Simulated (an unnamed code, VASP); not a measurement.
# Co8Si15: VASP beside the unnamed code

```xyz
23
Lattice="5.3386 -0.0124 5.3378 5.3386 5.3388 -0.0124 -0.0121 5.3385 5.3375" Properties=species:S:1:pos:R:3 pbc="T T T"
Co   10.6627    8.0044    7.9964
Co    7.9828    5.3424    8.0157
Co    2.6615    2.6731    5.3470
Co    5.3240    5.3355    5.3385
Co    5.3424    0.0035    5.3303
Co    7.9707    7.9826   10.6548
Co    8.0046    5.3356    2.6583
Co    5.3421    2.6561    2.6772
Si    1.3271    1.3391    1.3561
Si    3.9936    4.0060    1.3291
Si    3.9819    1.3355    4.0095
Si    6.6656    4.0202    3.9999
Si    1.3241    3.9938    4.0097
Si    4.0089    6.6778    4.0002
Si    3.9934    4.0048    6.6780
Si    6.6625    6.6740    6.6546
Si    3.9906    4.0024    4.0062
Si    6.6621    6.6738    3.9964
Si    6.6545    3.9947    6.6677
Si    9.3293    6.6712    6.6638
Si    3.9824    6.6660    6.6669
Si    6.6591    9.3411    6.6632
Si    9.3213    9.3333    9.3266
```

Alike in both runs: functional PBE; k mesh 4 × 4 × 4; occupations gaussian, width 0.1 eV; no spin polarisation.

The unnamed code relaxed the structure, and its values are those at the end. VASP's run is a single point on that final structure, the one shown.

```csv
,VASP,unnamed code
version,VASP 6.6.1,unnamed code
potentials or method,"VASP PAW PBE potentials, release 64 (Co, Si)","scalar-relativistic, plane waves, PAW"
plane-wave cutoff (eV),520,420
valence electrons in the cell,132,196
```

```csv
,VASP,unnamed code,unnamed code less VASP
gap on the k mesh at the Fermi level (eV),none,none,-
pressure (GPa),-0.1,0.0,+0.10
rms of the force components (eV/Å),0.004,0.002,-0.0014
```

A gap of «none» marks a metal or a gap that the smearing closes. VASP's potentials hold 132 valence electrons a cell and the unnamed code's 196, so a difference there can come from the potentials and not from the codes.

Time and hardware:

- unnamed code: 56 s of wall time on 4 threads of an AMD EPYC 9R45 (Zen 5), started by `dft run input.yaml --threads 4 --pin off --max-ram 9216MiB --backend cpu --events-out ev --progress --plain --runs-dir out`.

Each run was timed once on a shared host, so it is rough. The unnamed code's time covers its whole relaxation, of 4 steps. The unnamed code was a development build.
